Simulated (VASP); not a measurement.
# CsI (Pm-3m) in VASP: further runs

Aim: see how the results for CsI move with the level of theory and the settings. Levels: PBE+D3(BJ), PBEsol, BLYP. Tasks: single point.

All numbers are computed with VASP 6.6.1; they aren't measurements. Logs are shortened: lines on timing, memory, paths and dates and some standing lists are left out, and cuts for length are marked.

## 1. The cell of the first run

It takes space group Pm-3m (No. 221, cubic). The conventional cell has a = 4.505 Å, b = 4.505 Å, c = 4.505 Å, α = 90.00°, β = 90.00°, γ = 90.00°. Within 5.1 Å of Cs (site symmetry m-3m) lie 8 I at 3.90 Å and 6 Cs at 4.50 Å. I (site symmetry m-3m) has 8 Cs at 3.90 Å and 6 I at 4.50 Å within 5.1 Å.

## 2. Single point, PBE+D3(BJ)

INCAR reads:

```
PREC = Accurate
ENCUT = 500
EDIFF = 1E-6
ISMEAR = -1
SIGMA = 0.05
LREAL = False
LASPH = True
NELM = 120
ALGO = Normal
ISIF = 2
LWAVE = False
LCHARG = False
GGA = PE
IVDW = 12
NBANDS = 15
GGA_COMPAT = False
```

KPOINTS reads:

```
Automatic mesh
0
Gamma
  6 6 6
```

POSCAR reads:

```
CsI
1.0
    4.5049802719      0.0000000000      0.0000000000
    0.0000000000      4.5049802719      0.0000000000
    0.0000000000      0.0000000000      4.5049802719
Cs I
1 1
Direct
    0.0000000000      0.0000000000      0.0000000000
    0.5000000000      0.5000000000      0.5000000000
```

Potentials or basis: VASP PAW PBE potentials, release 64 (Cs_sv, I).

On the command line:

```
> cat potpaw_PBE.64/Cs_sv/POTCAR potpaw_PBE.64/I/POTCAR > POTCAR
> mpirun -np 1 vasp_std > vasp.out
```

OUTCAR:

```text
PREC = Accurate
   ENCUT = 500
   EDIFF = 1E-6
   ISMEAR = -1
   LREAL = False
   LASPH = True
   NELM = 120
   ISIF = 2
   GGA = PE
   IVDW = 12
 IVDW          = 12

 ion  position               nearest neighbor table
   1  0.000  0.000  0.000-
   2  0.500  0.500  0.500-

  LATTYP: Found a simple cubic cell.
 ALAT       =     4.5049802719

  Lattice vectors:

 A1 = (   4.5049802719,   0.0000000000,   0.0000000000)
 A2 = (   0.0000000000,   4.5049802719,   0.0000000000)
 A3 = (   0.0000000000,   0.0000000000,   4.5049802719)

Analysis of symmetry for initial positions (statically):
=====================================================================
 Subroutine PRICEL returns:
 Original cell was already a primitive cell.

 Routine SETGRP: Setting up the symmetry group for a
 simple cubic supercell.

 Subroutine GETGRP returns: Found 48 space group operations
 (whereof 48 operations were pure point group operations)
 out of a pool of 48 trial point group operations.

The static configuration has the point symmetry O_h .

Analysis of symmetry for dynamics (positions and initial velocities):
=====================================================================
 Subroutine PRICEL returns:
 Original cell was already a primitive cell.

 Routine SETGRP: Setting up the symmetry group for a
 simple cubic supercell.

 Subroutine GETGRP returns: Found 48 space group operations
 (whereof 48 operations were pure point group operations)
 out of a pool of 48 trial point group operations.

The dynamic configuration has the point symmetry O_h .

 Subroutine INISYM returns: Found 48 space group operations
 (whereof 48 operations are pure point group operations),
 and found     1 'primitive' translations

----------------------------------------------------------------------------------------

                                     Primitive cell

  volume of cell :      91.4279

  direct lattice vectors                    reciprocal lattice vectors
     4.504980272  0.000000000  0.000000000     0.221976555  0.000000000  0.000000000
     0.000000000  4.504980272  0.000000000     0.000000000  0.221976555  0.000000000
     0.000000000  0.000000000  4.504980272     0.000000000  0.000000000  0.221976555

  length of vectors
     4.504980272  4.504980272  4.504980272     0.221976555  0.221976555  0.221976555

  position of ions in fractional coordinates (direct lattice)
     0.000000000  0.000000000  0.000000000
     0.500000000  0.500000000  0.500000000

  ion indices of the primitive-cell ions
   primitive index   ion index
                 1           1
                 2           2

----------------------------------------------------------------------------------------

 KPOINTS: Automatic mesh

Automatic generation of k-mesh.
 Grid dimensions read from file:
 generate k-points for:    6    6    6

 Generating k-lattice:

  Cartesian coordinates                     Fractional coordinates (reciprocal lattice)
     0.036996092  0.000000000  0.000000000     0.166666667  0.000000000  0.000000000
     0.000000000  0.036996092  0.000000000     0.000000000  0.166666667  0.000000000
     0.000000000  0.000000000  0.036996092     0.000000000  0.000000000  0.166666667

  Length of vectors
     0.036996092  0.036996092  0.036996092

  Shift w.r.t. Gamma in fractional coordinates (k-lattice)
     0.000000000  0.000000000  0.000000000

 Subroutine IBZKPT returns following result:
 ===========================================

 Found     20 irreducible k-points:

 Following reciprocal coordinates:
            Coordinates               Weight
  0.000000  0.000000  0.000000      1.000000
  0.166667  0.000000  0.000000      6.000000
  0.333333  0.000000  0.000000      6.000000
  0.500000  0.000000  0.000000      3.000000
  0.166667  0.166667  0.000000     12.000000
  0.333333  0.166667  0.000000     24.000000
[... 12 lines left out ...]
  0.500000  0.500000  0.333333      6.000000
  0.500000  0.500000  0.500000      1.000000
   k-points           NKPTS =     20   k-points in BZ     NKDIM =     20   number of bands    NBANDS=     15
   number of dos      NEDOS =    301   number of ions     NIONS =      2
   total plane-waves  NPLWV =  46656
   dimension x,y,z NGX =    36 NGY =   36 NGZ =   36
   dimension x,y,z NGXF=    72 NGYF=   72 NGZF=   72
   ions per type =               1   1
   NGX,Y,Z   is equivalent  to a cutoff of  13.28, 13.28, 13.28 a.u.
   NGXF,Y,Z  is equivalent  to a cutoff of  26.57, 26.57, 26.57 a.u.
 SYSTEM =  unknown system
   PREC   = accura    normal or accurate (medium, high low for compatibility)
   ISTART =      0    job   : 0-new  1-cont  2-samecut
   ICHARG =      2    charge: 1-file 2-atom 10-const
   ISPIN  =      1    spin polarized calculation?
   LNONCOLLINEAR =      F non collinear calculations
   LSORBIT =      F    spin-orbit coupling
   LASPH  =      T    aspherical Exc in radial PAW
   ENCUT  =  500.0 eV  36.75 Ry    6.06 a.u.   8.21  8.21  8.21*2*pi/ulx,y,z
   NELM   =    120;   NELMIN=  2; NELMDL= -5     # of ELM steps
   EDIFF  = 0.1E-05   stopping-criterion for ELM
   LREAL  =      F    real-space projection
   EDIFFG = 0.1E-04   stopping-criterion for IOM
   NSW    =      0    number of steps for IOM
   IBRION =     -1    ionic relax: 0-MD 1-quasi-New 2-CG
   NFREE  =      0    steps in history (QN), initial steepest desc. (CG)
   ISIF   =      2    stress and relaxation
   ISYM   =      2    0-nonsym 1-usesym 2-fastsym
   POTIM  = 0.5000    time-step for ionic-motion
   TEBEG  =    0.0;   TEEND  =   0.0 temperature during run
   PSTRESS=    0.0 pullay stress
   NELECT =      16.0000    total number of electrons
   NUPDOWN=      -1.0000    fix difference up-down
   EMIN   =  10.00;   EMAX   =-10.00  energy-range for DOS
   EFERMI =   0.00;   METHOD = LEGACY
   ISMEAR =    -1;   SIGMA  =   0.05  broadening in eV -4-tet -1-fermi 0-gaus
   EFERMI_NEDOS =   21; number of points for ismear=-14 and -15
   IALGO  =     38    algorithm
   IMIX   =      4    mixing-type and parameters
     AMIX     =   0.40;   BMIX     =  1.00
     AMIX_MAG =   1.60;   BMIX_MAG =  1.00
  volume/ion in A,a.u.               =      45.71       308.49
  Fermi-wavevector in a.u.,A,eV,Ry     =   0.915704  1.730430 11.408681  0.838514
  Thomas-Fermi vector in A             =   2.040476
   LORBIT       =      0    0 simple, 1 ext, 2 COOP (PROOUT), +10 PAW based schemes
   GGA     = PE    functional components
   LHFCALC =     F    Hartree Fock is set to
   AEXX    =    0.0000 exact exchange contribution
   IVDW    =    12    specifies the selected vdW correction
   LEPSILON=     F    determine dielectric tensor
   LRPA    =     F    only Hartree local field effects (RPA)
 non-spin polarized calculation
  energy-cutoff  :      500.00
  volume of cell :       91.43
 maximum number of plane-waves:      2360
 NGX is ok and might be reduce to    36
   NGX = 17   NGY = 17   NGZ = 17

 number of electron      15.9999999 magnetization

 Free energy of the ion-electron system (eV)
  ---------------------------------------------------
  ext. energy  EPLUGINS =         0.00000000
  ---------------------------------------------------
  free energy    TOTEN  =        -5.40122459 eV

  energy without entropy =       -5.40122459  energy(sigma->0) =       -5.40122459

 E-fermi :   2.1068     XC(G=0):  -7.9447

 val. band max:        1.0627130138   @ k =   0.5000   0.5000   0.0000
 cond. band min:       5.0783700717   @ k =   0.0000   0.0000   0.0000
 fundamental gap:      4.0156570579
 Fermi energy:         2.1068445553

 k-point     1 :       0.0000    0.0000    0.0000
  band No.  band energies     occupation
      1     -19.2800      2.00000
      2      -9.6603      2.00000
      3      -5.9748      2.00000
      4      -5.9748      2.00000
      5      -5.9748      2.00000
      6       0.9816      2.00000
      7       0.9816      2.00000
      8       0.9816      2.00000
      9       5.0784      0.00000
     10       5.1777      0.00000
     11       5.1777      0.00000
     12       8.9103      0.00000
     13       8.9103      0.00000
     14       8.9103      0.00000
     15      11.3802      0.00000

 k-point     2 :       0.1667    0.0000    0.0000
  band No.  band energies     occupation
      1     -19.2726      2.00000
      2      -9.6651      2.00000
      3      -6.0166      2.00000
      4      -5.9564      2.00000
      5      -5.9564      2.00000
      6       0.4745      2.00000
      7       0.9364      2.00000
      8       0.9364      2.00000
      9       5.3501      0.00000
     10       5.6222      0.00000
     11       5.8877      0.00000
     12       8.8312      0.00000
     13       8.8312      0.00000
     14       9.0413      0.00000
     15      10.1369      0.00000

 k-point     3 :       0.3333    0.0000    0.0000
  band No.  band energies     occupation
      1     -19.2576      2.00000
      2      -9.6777      2.00000
      3      -6.0846      2.00000
      4      -5.9188      2.00000
      5      -5.9188      2.00000
      6      -0.2850      2.00000
      7       0.8432      2.00000
      8       0.8432      2.00000
      9       5.8267      0.00000
     10       6.8384      0.00000
     11       7.2741      0.00000
     12       8.6283      0.00000
     13       8.8821      0.00000
     14       8.8821      0.00000
     15       9.3693      0.00000
[... 271 lines left out ...]
 k-point    19 :       0.5000    0.5000    0.3333
  band No.  band energies     occupation
      1     -19.2049      2.00000
      2      -9.3843      2.00000
      3      -6.2902      2.00000
      4      -6.2902      2.00000
      5      -6.1603      2.00000
      6      -0.2232      2.00000
      7      -0.2232      2.00000
      8      -0.0666      2.00000
      9       7.2419      0.00000
     10       7.8361      0.00000
     11       7.8361      0.00000
     12       8.3211      0.00000
     13       9.8472      0.00000
     14       9.8472      0.00000
     15      11.0720      0.00000

 k-point    20 :       0.5000    0.5000    0.5000
  band No.  band energies     occupation
      1     -19.1987      2.00000
      2      -9.3535      2.00000
      3      -6.2554      2.00000
      4      -6.2554      2.00000
      5      -6.2554      2.00000
      6      -0.3505      2.00000
      7      -0.3505      2.00000
      8      -0.3505      2.00000
      9       8.3716      0.00000
     10       8.3716      0.00000
     11       8.3716      0.00000
     12       9.1171      0.00000
     13       9.1171      0.00000
     14       9.1171      0.00000
     15      11.0675      0.00000

------------------------ aborting loop because EDIFF is reached ----------------------------------------

 Edisp (eV)   -0.49998

 E8    (eV) :    -0.2599

  FORCE on cell =-STRESS in cart. coord.  units (eV):
  Direction    XX          YY          ZZ          XY          YZ          ZX
  --------------------------------------------------------------------------------------
  -------------------------------------------------------------------------------------
  Total       0.31250     0.31250     0.31250     0.00000     0.00000    -0.00000
  in kB       5.47624     5.47624     5.47624     0.00000     0.00000    -0.00000
  external pressure =        5.48 kB  Pullay stress =        0.00 kB

 VOLUME and BASIS-vectors are now :
 -----------------------------------------------------------------------------
  energy-cutoff  :      500.00
  volume of cell :       91.43
      direct lattice vectors                 reciprocal lattice vectors
     4.504980272  0.000000000  0.000000000     0.221976555  0.000000000  0.000000000
     0.000000000  4.504980272  0.000000000     0.000000000  0.221976555  0.000000000
     0.000000000  0.000000000  4.504980272     0.000000000  0.000000000  0.221976555

 POSITION                                       TOTAL-FORCE (eV/Angst)
 -----------------------------------------------------------------------------------
      0.00000      0.00000      0.00000         0.000000      0.000000      0.000000
      2.25249      2.25249      2.25249         0.000000      0.000000      0.000000
 -----------------------------------------------------------------------------------
    total drift:                               -0.000000      0.000000      0.000000

  FREE ENERGIE OF THE ION-ELECTRON SYSTEM (eV)
  ---------------------------------------------------
  free  energy   TOTEN  =        -5.9012008018 eV

  energy  without entropy=       -5.9012008017  energy(sigma->0) =       -5.90120080
```

Run time: 24 s. Hardware: 1 thread of Intel Xeon 8259CL, shared host; peak memory 0.22 GiB.

What came out:

```
Free energy                : -5.9012 eV
Pressure                   : 0.5 GPa
Band gap on the k mesh     : 4.02 eV (least direct gap 4.10 eV)
Dispersion energy per atom : -0.250 eV
```

Caveat: spin-orbit coupling is left out, which moves the levels of the heavy elements.

## 3. Single point, PBEsol

INCAR reads:

```
PREC = Accurate
ENCUT = 500
EDIFF = 1E-6
ISMEAR = -1
SIGMA = 0.05
LREAL = F
LASPH = T
NELM = 120
ALGO = Normal
ISIF = 2
LWAVE = F
LCHARG = F
GGA = PS
NBANDS = 15
GGA_COMPAT = F
```

KPOINTS reads:

```
regular mesh
0
Gamma
  6 6 6
```

POSCAR reads:

```
CsI
1.0
    4.5033230211      0.0000000000      0.0000000000
    0.0000000000      4.5033230211      0.0000000000
    0.0000000000      0.0000000000      4.5033230211
Cs I
1 1
Direct
    0.0000000000      0.0000000000      0.0000000000
    0.5000000000      0.5000000000      0.5000000000
```

Potentials or basis: VASP PAW PBE potentials, release 64 (Cs_sv, I).

On the command line:

```
> cat potpaw_PBE.64/Cs_sv/POTCAR potpaw_PBE.64/I/POTCAR > POTCAR
> mpirun -np 1 vasp_std > vasp.out
```

Wall time 23 s (1 thread of Intel Xeon 8259CL, shared host); peak memory 0.21 GiB.

Results (log left out):

* Free energy: -5.7745 eV
* Pressure: 0.1 GPa
* Band gap on the k mesh: 3.84 eV (least direct gap 3.92 eV)

Levels at points of the mesh, in eV from the valence-band top:
```tsv
k point	band 6	band 7	band 8	band 9	band 10	band 11
(0.00, 0.00, 0.00)	-0.08	-0.08	-0.08	3.84	4.01	4.01
(0.50, 0.00, 0.00)	-1.71	-0.28	-0.28	5.09	6.52	6.68
(0.50, 0.50, 0.00)	-0.90	-0.90	0.00	4.11	4.83	6.04
(0.50, 0.50, 0.50)	-1.45	-1.45	-1.45	7.19	7.19	7.19
```

Caveat: the PAW data sets were made with another functional, which shifts forces and pressure a little; spin-orbit coupling is left out, which moves the levels of the heavy elements. A k mesh can miss the band edges.

## 4. Single point, BLYP

INCAR reads:

```
SYSTEM = CsI
PREC = Accurate
ENCUT = 500
EDIFF = 1E-6
ISMEAR = -1
SIGMA = 0.05
LREAL = .FALSE.
LASPH = .TRUE.
NELM = 120
ALGO = Normal
ISIF = 2
LWAVE = .FALSE.
LCHARG = .FALSE.
GGA = B5
ALDAX = 1.0
AGGAX = 1.0
AGGAC = 1.0
ALDAC = 0.0
NBANDS = 15
GGA_COMPAT = .FALSE.
```

KPOINTS reads:

```
Automatic mesh
0
G
  6 6 6
  0 0 0
```

POSCAR reads:

```
CsI
1.0
    4.5049802719      0.0000000000      0.0000000000
    0.0000000000      4.5049802719      0.0000000000
    0.0000000000      0.0000000000      4.5049802719
Cs I
1 1
Direct
    0.0000000000      0.0000000000      0.0000000000
    0.5000000000      0.5000000000      0.5000000000
```

On the command line:

```
> cat potpaw_PBE.64/Cs_sv/POTCAR potpaw_PBE.64/I/POTCAR > POTCAR
> mpirun -np 1 vasp_std > vasp.out
```

Wall time 37 s (1 thread of Intel Xeon 8259CL, shared host); peak memory 0.21 GiB.

It converged, with:

- Free energy: -4.7525 eV
- Pressure: 2.8 GPa
- Band gap on the k mesh: 4.12 eV (least direct gap 4.20 eV)

Levels at points of the mesh, in eV from the valence-band top:
| k point | band 4 | band 5 | band 6 | band 7 | band 8 | band 9 | band 10 | band 11 | band 12 | band 13 |
| --- | --- | --- | --- | --- | --- | --- | --- | --- | --- | --- |
| (0.00, 0.00, 0.00) | -7.09 | -7.09 | -0.08 | -0.08 | -0.08 | 4.12 | 4.17 | 4.17 | 7.79 | 7.79 |
| (0.50, 0.00, 0.00) | -7.02 | -7.02 | -1.63 | -0.27 | -0.27 | 5.20 | 6.81 | 6.91 | 6.94 | 8.01 |
| (0.50, 0.50, 0.00) | -7.50 | -6.98 | -0.87 | -0.87 | 0.00 | 4.30 | 5.00 | 6.10 | 6.10 | 9.67 |
| (0.50, 0.50, 0.50) | -7.37 | -7.37 | -1.39 | -1.39 | -1.39 | 7.43 | 7.43 | 7.43 | 8.04 | 8.04 |

Caveat: the PAW data sets were made with another functional, which shifts forces and pressure a little; spin-orbit coupling is left out, which moves the levels of the heavy elements. A k mesh can miss the band edges.

## 5. Single point, PBEsol

INCAR reads:

```
PREC     = Accurate       # precision mode
ENCUT    = 500            # plane-wave cutoff, eV
EDIFF    = 1E-6           # SCF threshold, eV
ISMEAR   = -1             # smearing method
SIGMA    = 0.05           # smearing width, eV
LREAL    = F              # projectors in reciprocal space
LASPH    = T              # aspherical terms in the spheres
NELM     = 120            # most SCF steps
ALGO     = Normal         # electronic algorithm
ISIF     = 2              # what is computed and relaxed
LWAVE    = F              # write WAVECAR
LCHARG   = F              # write CHGCAR
GGA      = PS             # functional
NBANDS   = 15             # bands
GGA_COMPAT= F
```

KPOINTS reads:

```
regular mesh
0
Gamma
  6 6 6
```

POSCAR is that of step 4.

On the command line:

```
> cat potpaw_PBE.64/Cs_sv/POTCAR potpaw_PBE.64/I/POTCAR > POTCAR
> mpirun -np 1 vasp_std > vasp.out
```

It took 32 s on 1 thread of Intel Xeon 8259CL, shared host; peak memory 0.21 GiB.

Results (log left out):

- Free energy: -5.7745 eV
- Pressure: 0.1 GPa
- Band gap on the k mesh: 3.84 eV (least direct gap 3.92 eV)

Levels at points of the mesh, in eV from the valence-band top:
```csv
k point,band 5,band 6,band 7,band 8,band 9,band 10,band 11,band 12
"(0.00, 0.00, 0.00)",-6.99,-0.08,-0.08,-0.08,3.84,4.01,4.01,7.83
"(0.50, 0.00, 0.00)",-6.91,-1.70,-0.27,-0.27,5.09,6.51,6.68,6.83
"(0.50, 0.50, 0.00)",-6.87,-0.90,-0.90,0.00,4.11,4.83,6.04,6.04
"(0.50, 0.50, 0.50)",-7.28,-1.44,-1.44,-1.44,7.19,7.19,7.19,8.01
```

Caveat: the PAW data sets were made with another functional, which shifts forces and pressure a little; spin-orbit coupling is left out, which moves the levels of the heavy elements. A k mesh can miss the band edges.

## 6. Summary

```tsv
level	cell	gap on the mesh (eV)	pressure (GPa)
PBE+D3(BJ)	a = 4.505 Å, 2 atoms	4.02	0.5
PBEsol	a = 4.503 Å, 2 atoms	3.84	0.1
BLYP	a = 4.505 Å, 2 atoms	4.12	2.8
PBEsol	a = 4.505 Å, 2 atoms	3.84	0.1
```

Alike in all rows: task single point; potentials or basis VASP PAW PBE potentials, release 64 (Cs_sv, I); no spin polarisation; k mesh 6 × 6 × 6; cutoff (eV) 500; smearing fermi-dirac 0.05 eV.

On the cell as given the gap runs from 3.84 eV (PBEsol) to 4.12 eV (BLYP). The pressure there spans 0.1 GPa (PBEsol) to 2.8 GPa (BLYP); a positive pressure means that this level wants a larger cell, a negative one a smaller.

Caveats: spin-orbit coupling is left out, which moves the levels of the heavy elements; the PAW data sets were made with another functional, which shifts forces and pressure a little (at least some runs).

Absolute energies hang on the potentials; compare differences alone.
